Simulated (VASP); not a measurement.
# As in VASP: single point with PBE+D3(BJ)

Aim: the single point of As with PBE+D3(BJ).

Program: VASP 6.6.1. These are calculated values, not measurements. Logs are shortened: lines on timing, memory, paths and dates and some standing lists are left out, and cuts for length are marked.

## (1) The cell of the first run

The cell holds a slab with vacuum, 4 atoms: a = 3.572 Å, b = 3.572 Å, c = 20.295 Å, α = 90.00°, β = 90.00°, γ = 120.00°.

## (2) Single point, PBE+D3(BJ) (layers slid over each other)

The input, INCAR:

```
SYSTEM = As
PREC = Accurate ; ENCUT = 400
EDIFF = 1E-6 ; ISMEAR = 0
SIGMA = 0.05 ; LREAL = .FALSE.
LASPH = .TRUE. ; NELM = 120
ALGO = Normal ; ISIF = 2
LWAVE = .FALSE. ; LCHARG = .FALSE.
LDIPOL = .TRUE. ; IDIPOL = 3
DIPOL = 0.5 0.5 0.371 ; GGA = PE
IVDW = 12 ; NBANDS = 38
GGA_COMPAT = .FALSE. ; NELMDL = -8
```

The input, KPOINTS:

```
regular mesh
0
G
  9 9 1
  0 0 0
```

The input, POSCAR:

```
As
1.0
    3.5716242608      0.0000000000      0.0000000000
   -1.7858121304      3.0931173426      0.0000000000
    0.0000000000      0.0000000000     20.2951239197
As
4
Direct
    0.3333333333      0.6666666667      0.2217281362
    0.6666666667      0.3333333333      0.2905900936
    0.8333333333      1.0000000000      0.4517125392
    0.5000000000      1.3333333333      0.5205744967
```

Potentials or basis: VASP PAW PBE potentials, release 64 (As_d).

Command:

```
cat potpaw_PBE.64/As_d/POTCAR > POTCAR
mpirun -np 1 vasp_std > vasp.out
```

OUTCAR:

```text
SYSTEM = As
   PREC = Accurate
   ENCUT = 400
   EDIFF = 1E-6
   ISMEAR = 0
   LREAL = .FALSE.
   LASPH = .TRUE.
   NELM = 120
   ISIF = 2
   GGA = PE
   IVDW = 12
   NELMDL = -8
 IVDW          = 12

 ion  position               nearest neighbor table
   1  0.333  0.667  0.222-   2 2.49   2 2.49   2 2.49
   2  0.667  0.333  0.291-   1 2.49   1 2.49   1 2.49
   3  0.833  0.000  0.452-   4 2.49   4 2.49   4 2.49
   4  0.500  0.333  0.521-   3 2.49   3 2.49   3 2.49

  LATTYP: Found a hexagonal cell.
 ALAT       =     3.5716242608
 C/A-ratio  =     5.6823233458

  Lattice vectors:

 A1 = (   3.5716242608,   0.0000000000,   0.0000000000)
 A2 = (  -1.7858121304,   3.0931173426,   0.0000000000)
 A3 = (   0.0000000000,   0.0000000000,  20.2951239197)

Analysis of symmetry for initial positions (statically):
=====================================================================
 Subroutine PRICEL returns:
 Original cell was already a primitive cell.

 Routine SETGRP: Setting up the symmetry group for a
 hexagonal supercell.

 Subroutine GETGRP returns: Found  1 space group operations
 (whereof  1 operations were pure point group operations)
 out of a pool of 24 trial point group operations.

The static configuration has the point symmetry C_1 .

Analysis of symmetry for dynamics (positions and initial velocities):
=====================================================================
 Subroutine PRICEL returns:
 Original cell was already a primitive cell.

 Routine SETGRP: Setting up the symmetry group for a
 hexagonal supercell.

 Subroutine GETGRP returns: Found  1 space group operations
 (whereof  1 operations were pure point group operations)
 out of a pool of 24 trial point group operations.

The dynamic configuration has the point symmetry C_1 .

 Subroutine INISYM returns: Found  1 space group operations
 (whereof  1 operations are pure point group operations),
 and found     1 'primitive' translations

----------------------------------------------------------------------------------------

                                     Primitive cell

  volume of cell :     224.2094

  direct lattice vectors                    reciprocal lattice vectors
     3.571624261  0.000000000  0.000000000     0.279984659  0.161649218  0.000000000
    -1.785812130  3.093117343  0.000000000     0.000000000  0.323298436  0.000000000
[... 94 lines left out ...]
   NFREE  =      0    steps in history (QN), initial steepest desc. (CG)
   ISIF   =      2    stress and relaxation
   ISYM   =      2    0-nonsym 1-usesym 2-fastsym
   POTIM  = 0.5000    time-step for ionic-motion
   TEBEG  =    0.0;   TEEND  =   0.0 temperature during run
   PSTRESS=    0.0 pullay stress
   NELECT =      60.0000    total number of electrons
   NUPDOWN=      -1.0000    fix difference up-down
   EMIN   =  10.00;   EMAX   =-10.00  energy-range for DOS
   EFERMI =   0.00;   METHOD = LEGACY
   ISMEAR =     0;   SIGMA  =   0.05  broadening in eV -4-tet -1-fermi 0-gaus
   EFERMI_NEDOS =   21; number of points for ismear=-14 and -15
   IALGO  =     38    algorithm
   IMIX   =      4    mixing-type and parameters
     AMIX     =   0.40;   BMIX     =  1.00
     AMIX_MAG =   1.60;   BMIX_MAG =  1.00
  volume/ion in A,a.u.               =      56.05       378.26
  Fermi-wavevector in a.u.,A,eV,Ry     =   1.054971  1.993607 15.142799  1.112964
  Thomas-Fermi vector in A             =   2.190152
   LORBIT       =      0    0 simple, 1 ext, 2 COOP (PROOUT), +10 PAW based schemes
   GGA     = PE    functional components
   LHFCALC =     F    Hartree Fock is set to
   AEXX    =    0.0000 exact exchange contribution
   IVDW    =    12    specifies the selected vdW correction
   LEPSILON=     F    determine dielectric tensor
   LRPA    =     F    only Hartree local field effects (RPA)
 non-spin polarized calculation
 Gauss-broadening in eV      SIGMA  =   0.05
  energy-cutoff  :      400.00
  volume of cell :      224.21
 maximum number of plane-waves:      4097
   NGX = 11   NGY = 11   NGZ = 67

 number of electron      60.0000033 magnetization

 dipolmoment           0.000000      0.000000     -0.002941 electrons x Angstroem

 Free energy of the ion-electron system (eV)
  ---------------------------------------------------
  ext. energy  EPLUGINS =         0.00000000
  ---------------------------------------------------
  free energy    TOTEN  =       -18.67602236 eV

  energy without entropy =      -18.67602236  energy(sigma->0) =      -18.67602236

 E-fermi :  -1.6735     XC(G=0):  -4.9257

 val. band max:       -1.9114212986   @ k =   0.1111   0.0000   0.0000
 cond. band min:      -0.9511212614   @ k =   0.3333   0.0000   0.0000
 fundamental gap:      0.9603000372
 Fermi energy:        -1.6735275087

 k-point     1 :       0.0000    0.0000    0.0000
  band No.  band energies     occupation
      1     -37.3852      2.00000
      2     -37.3845      2.00000
      3     -37.3441      2.00000
      4     -37.3428      2.00000
      5     -37.3420      2.00000
      6     -37.3417      2.00000
[... 973 lines left out ...]
     37       4.4728      0.00000
     38       4.8188      0.00000

 [... further k-points ...]

------------------------ aborting loop because EDIFF is reached ----------------------------------------

 vacuum level on the upper side and lower side of the slab       (xc-potential included)        -0.195        -0.150

 Edisp (eV)   -1.09223

 E8    (eV) :    -0.4771

  FORCE on cell =-STRESS in cart. coord.  units (eV):
  Direction    XX          YY          ZZ          XY          YZ          ZX
  --------------------------------------------------------------------------------------
  -------------------------------------------------------------------------------------
  Total       0.04509     0.08973    -0.34685    -0.13620    -0.13122     0.21624
  in kB       0.32224     0.64119    -2.47853    -0.97325    -0.93770     1.54522
  external pressure =       -0.51 kB  Pullay stress =        0.00 kB

 VOLUME and BASIS-vectors are now :
 -----------------------------------------------------------------------------
  energy-cutoff  :      400.00
  volume of cell :      224.21
      direct lattice vectors                 reciprocal lattice vectors
     3.571624261  0.000000000  0.000000000     0.279984659  0.161649218  0.000000000
    -1.785812130  3.093117343  0.000000000     0.000000000  0.323298436  0.000000000
     0.000000000  0.000000000 20.295123920     0.000000000  0.000000000  0.049272919

 POSITION                                       TOTAL-FORCE (eV/Angst)
 -----------------------------------------------------------------------------------
     -0.00000      2.06208      4.50000        -0.019922      0.009098      0.011927
      1.78581      1.03104      5.89756        -0.031670      0.022557      0.049339
      2.97635      0.00000      9.16756         0.037365     -0.020820     -0.058228
      1.19054      1.03104     10.56512         0.014228     -0.010835     -0.003037
 -----------------------------------------------------------------------------------
    total drift:                                0.000010     -0.000013      0.001306

  FREE ENERGIE OF THE ION-ELECTRON SYSTEM (eV)
  ---------------------------------------------------
  free  energy   TOTEN  =       -19.7682481490 eV

  energy  without entropy=      -19.7682481490  energy(sigma->0) =      -19.76824815

 vacuum level on the upper side and lower side of the slab         2.966         3.014
```

stdout:

```text
POSCAR found type information on POSCAR As
 POSCAR found :  1 types and       4 ions
 scaLAPACK will be used
 LDA part: xc-table for (Slater+PW92), standard interpolation
 POSCAR, INCAR and KPOINTS ok, starting setup
 FFT: planning ... GRIDC
 FFT: planning ... GRID_SOFT
 FFT: planning ... GRID
 WAVECAR not read
 entering main loop
```

Run time: 3.1 min. Hardware: 1 thread of Intel Xeon 6975P-C (Granite Rapids), shared host; peak memory 0.36 GiB.

Results:

```
Free energy                : -19.7682 eV
Largest force              : 0.072 eV/Å
Band gap on the k mesh     : 0.96 eV (least direct gap 1.59 eV)
Dispersion energy per atom : -0.273 eV
```

Forces in eV/Å, atoms in the order of the input:
```
As  -0.020  0.009  0.012
As  -0.032  0.023  0.049
As   0.037 -0.021 -0.058
As   0.014 -0.011 -0.003
```

Caveat: the cell differs from its parent crystal (layers slid over each other).
